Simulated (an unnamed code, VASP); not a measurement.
## Au: VASP beside the unnamed code

```
Au
1.0
     0.00000    1.94089    1.94089
     1.94089    0.00000    1.94089
     1.94089    1.94089    0.00000
Au
1
Cartesian
  0.0000 0.0000 0.0000
```

Alike in both runs: task relaxation of cell and atoms; functional PBEsol; k mesh 8 × 8 × 8; occupations gaussian, width 0.1 eV; no spin polarisation.

```csv
,VASP,unnamed code
version,VASP 6.6.1,unnamed code
potentials or method,"VASP PAW PBE potentials, release 64 (Au), cutoff 500 eV","scalar-relativistic, plane waves, PAW"
valence electrons in the cell,11,19
```

```tsv
	VASP	unnamed code	unnamed code less VASP
gap on the k mesh at the Fermi level, each at its own relaxed structure (eV)	none	none	-
relaxed volume (Å³/atom)	17.09	17.11	+0.017
relaxed cell length with the largest relative difference (Å)	2.891	2.892	+0.0009
```

VASP's potentials were made for PBE, not for PBEsol. A gap of «none» marks a metal or a gap that the smearing closes. VASP's potentials hold 11 valence electrons a cell and the unnamed code's 19, so a difference there can come from the potentials and not from the codes.

Neither program's run includes spin-orbit coupling. Noted on VASP's run: the volume moved by over 15 %.

Time and hardware:

|  | VASP | unnamed code |
| --- | --- | --- |
| wall time | not given | 2.3 s |
| run on | 1 core | 1 thread |
| processor | Intel Xeon 8259CL | Intel Xeon Platinum 8375C (Ice Lake) |
| launch command | `mpirun -np 1 vasp_std > vasp.out` | `dft run input.yaml --threads 1 --pin off --max-ram 2560MiB --backend cpu --events-out ev --progress --plain --runs-dir out` |

Each run was timed once on a host shared with other jobs, which can slow it. The unnamed code's time covers its whole relaxation, of 5 steps. The unnamed code was a development build. These times show the scale of the cost.
